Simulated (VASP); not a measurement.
Set up this calculation in VASP 6.6.1, as the native input.

- Task: single point
- Functional: PBE
- Potentials or basis: VASP PAW PBE potentials, release 64 (Pb_d, F)
- Cutoff: 600 eV
- k mesh: 4 × 6 × 4
- Occupations: gaussian, width 0.05 eV
- Spin: no spin polarisation
- Dipole correction: no
- Further INCAR settings: ALGO = Normal; EDIFF = 1e-06; NBANDS = 68

The structure of PbF2 lies in POSCAR:

```
PbF2
1.0
    6.6697875889      0.0000000000      0.0000000000
    0.0000000000      3.9829915417      0.0000000000
    0.0000000000      0.0000000000      7.9651418435
Pb F
4 8
Direct
    0.7409264473      0.7500000000      0.0899405947
    0.2590735527      0.2500000000      0.9100594053
    0.7590735527      0.2500000000      0.5899405947
    0.2409264473      0.7500000000      0.4100594053
    0.1425549822      0.7500000000      0.0742197536
    0.8574450178      0.2500000000      0.9257802464
    0.3574450178      0.2500000000      0.5742197536
    0.6425549822      0.7500000000      0.4257802464
    0.5096730296      0.7500000000      0.8597797955
    0.4903269704      0.2500000000      0.1402202045
    0.9903269704      0.2500000000      0.3597797955
    0.0096730296      0.7500000000      0.6402202045
```

One way to write it, as run:

INCAR

```
SYSTEM = PbF2
PREC     = Accurate       ! precision mode
ENCUT    = 600            ! plane-wave cutoff, eV
EDIFF    = 1E-6           ! SCF threshold, eV
ISMEAR   = 0              ! smearing method
SIGMA    = 0.05           ! smearing width, eV
LREAL    = .FALSE.        ! projectors in reciprocal space
LASPH    = .TRUE.         ! aspherical terms in the spheres
NELM     = 120            ! most SCF steps
ALGO     = Normal         ! electronic algorithm
ISIF     = 2              ! what is computed and relaxed
LWAVE    = .FALSE.        ! write WAVECAR
LCHARG   = .FALSE.        ! write CHGCAR
GGA      = PE             ! functional
NBANDS   = 68             ! bands
GGA_COMPAT= .FALSE.
```

KPOINTS

```
regular mesh
0
G
  4 6 4
  0 0 0
```

Potentials or basis: VASP PAW PBE potentials, release 64 (Pb_d, F).

Run with:

```bash
$ cat potpaw_PBE.64/Pb_d/POTCAR potpaw_PBE.64/F/POTCAR > POTCAR
$ mpirun -np 1 vasp_std > vasp.out
```

It gave:

```json
{
 "Pressure": "-1.5 GPa",
 "Largest force": "0.016 eV/Å",
 "Band gap on the k mesh": "4.41 eV (least direct gap 4.58 eV)"
}
```

Caveat: spin-orbit coupling is left out, which moves the levels of the heavy elements.

It took 15 min on 1 thread of Oxide Virtual Turin-like Processor, with other jobs on the host, peak memory 0.56 GiB.
